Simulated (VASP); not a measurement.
A run of VASP 6.6.1:

The input INCAR:

```
SYSTEM = Si6O11
ALGO = Normal ; EDIFF = 1E-7
ENCUT = 520 ; GGA = PE
ISIF = 2 ; ISMEAR = 0
LASPH = .True. ; LCHARG = .False.
LREAL = Auto ; LWAVE = .False.
NBANDS = 59 ; NELECT = 88.0
NELM = 80 ; PREC = Accurate
SIGMA = 0.05
```

The input KPOINTS:

```
k-points
0
Gamma
  4 4 2
  0 0 0
```

File POSCAR:

```
Si6O11
1.0
   -2.5103274377      4.3480146658      0.0000000000
    0.0000000000      0.0000000000      5.5092660079
    7.5309823132      4.3480146658      0.0000000000
Si O
6 11
Direct
    0.7617495765      0.3333333333      0.2382504235
    0.2617495765      0.3333333333      0.7382504235
    0.9765008470      0.6666666667      0.5000000000
    0.4765008470      0.6666666667      0.0000000000
    0.2617495765      0.0000000000      0.2617495765
    0.7617495765      0.0000000000      0.7617495765
    0.0486521033      0.2055717715      0.2072260374
    0.5486521033      0.2055717715      0.7072260374
    0.7865130045      0.5389051049      0.3720609296
    0.2865130045      0.5389051049      0.8720609296
    0.6648348922      0.8722384382      0.9207130329
    0.2865130045      0.7944282285      0.1279390704
    0.7865130045      0.7944282285      0.6279390704
    0.6648348922      0.4610948951      0.0792869671
    0.1648348922      0.4610948951      0.5792869671
    0.1168577408     -0.1597019523      0.4367054167
    0.0486521033      0.1277615618      0.7927739626
```

Potentials or basis: VASP PAW PBE potentials, release 64 (Si, O).

Command:

```console
$ cat potpaw_PBE.64/Si/POTCAR potpaw_PBE.64/O/POTCAR > POTCAR
$ mpirun -np 1 vasp_std > vasp.out
```

Hardware: 1 thread of Intel Xeon 8259CL, with other jobs on the host.

Task: Estimate the wall time of this run.

Result: Run time: 19 min on 1 thread of Intel Xeon 8259CL, on a shared host, peak memory 0.39 GiB. Counts: scf iterations 21, k points 20.
